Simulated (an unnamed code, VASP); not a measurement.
# Two plane-wave programs on BaTiO3

```
Ba Ti O
1.0
     2.84826    1.64444    2.33556
    -2.84826    1.64444    2.33556
     0.00000   -3.28888    2.33556
Ba Ti O
1 1 3
Direct
  0.00015 0.00015 0.00015
  0.51334 0.51334 0.51334
  0.48895 0.97972 0.48895
  0.48895 0.48895 0.97972
  0.97972 0.48895 0.48895
```

Alike in both runs: task relaxation of cell and atoms; functional r2SCAN; k mesh 9 × 9 × 9; occupations gaussian, width 0.02 eV; no spin polarisation.

```csv
,VASP,unnamed code
version,VASP 6.6.1,unnamed code
potentials or method,"VASP PAW PBE potentials, release 64 (Ba_sv, Ti_sv, O)","scalar-relativistic, plane waves, PAW"
plane-wave cutoff (eV),660,600
valence electrons in the cell,40,40
```

VASP gave:

* gap on the k mesh at the Fermi level, each at its own relaxed structure (eV): 2.80
* relaxed volume (Å³/atom): 13.13
* relaxed length of the cell vector where the two differ most in proportion (Å): 4.034

Estimate the unnamed code's values.

gap on the k mesh at the Fermi level, each at its own relaxed structure (eV): 2.90; relaxed volume (Å³/atom): 13.03; relaxed length of the cell vector where the two differ most in proportion (Å): 4.024.

VASP's potentials were made for PBE, not for r2SCAN.

Spin-orbit coupling is off throughout.

Run times:

- unnamed code: 37 s of wall time on 4 threads of an Intel Xeon 6975P-C (Granite Rapids), started by `dft run input.yaml --threads 4 --pin off --max-ram 10240MiB --backend cpu --events-out ev --progress --plain --runs-dir out`.

Each run was timed once on a shared host, so it is rough. The unnamed code's time covers its whole relaxation, of 8 steps. The unnamed code was a development build. These times show the scale of the cost.
